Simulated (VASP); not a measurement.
Write the native input for VASP 6.6.1 that does the following.

```yaml
Task: single point
Functional: PBE
Potentials_or_basis: VASP PAW PBE potentials, release 64 (B, As)
Cutoff: 520 eV
k_mesh: 6 × 6 × 4
Occupations: gaussian, width 0.1 eV
Spin: no spin polarisation
Dipole_correction: no
Further_INCAR_settings: ALGO = Normal; EDIFF = 1e-06; NBANDS = 16
```

The structure of BAs lies in POSCAR:

```
BAs
1.0
    4.3762813800      0.0000000000      0.0000000000
   -2.1881406900      3.7899708500      0.0000000000
    0.0000000000      0.0000000000      4.1330895500
B As
2 2
Direct
    0.3333333300      0.6666666700      0.7111129600
    0.6666666700      0.3333333300      0.7111129600
    0.3333333300      0.6666666700      0.3444870600
    0.6666666700      0.3333333300      0.3444870600
```

The cell was generated, and may not be a known phase.

One way to write it, as run:

INCAR

```
SYSTEM = BAs
PREC = Accurate
ENCUT = 520
EDIFF = 1E-6
ISMEAR = 0
SIGMA = 0.1
LREAL = .False.
LASPH = .True.
NELM = 100
ALGO = Normal
ISIF = 2
LWAVE = .False.
LCHARG = .False.
GGA = PE
NBANDS = 16
```

KPOINTS

```
regular mesh
0
Gamma
  6 6 4
  0 0 0
```

Potentials or basis: VASP PAW PBE potentials, release 64 (B, As).

The run is started by

```sh
$ cat potpaw_PBE.64/B/POTCAR potpaw_PBE.64/As/POTCAR > POTCAR
$ mpirun -np 1 vasp_std > vasp.out
```

Results of the run:

```
Pressure               : 49.9 GPa
Largest force          : 20.498 eV/Å
Band gap on the k mesh : zero (bands 8 and 9 overlap by 1.45 eV)
```

Caveat: the k points lie up to 0.38 Å⁻¹ apart, too coarse for converged energies and pressures of a metal; forces of over 1 eV/Å act on the atoms, so gaps and moduli don't describe the material at rest.

It took 18 s on 1 thread of Intel(R) Xeon(R) 6975P-C (Granite Rapids) (shared host), peak memory 0.19 GiB.
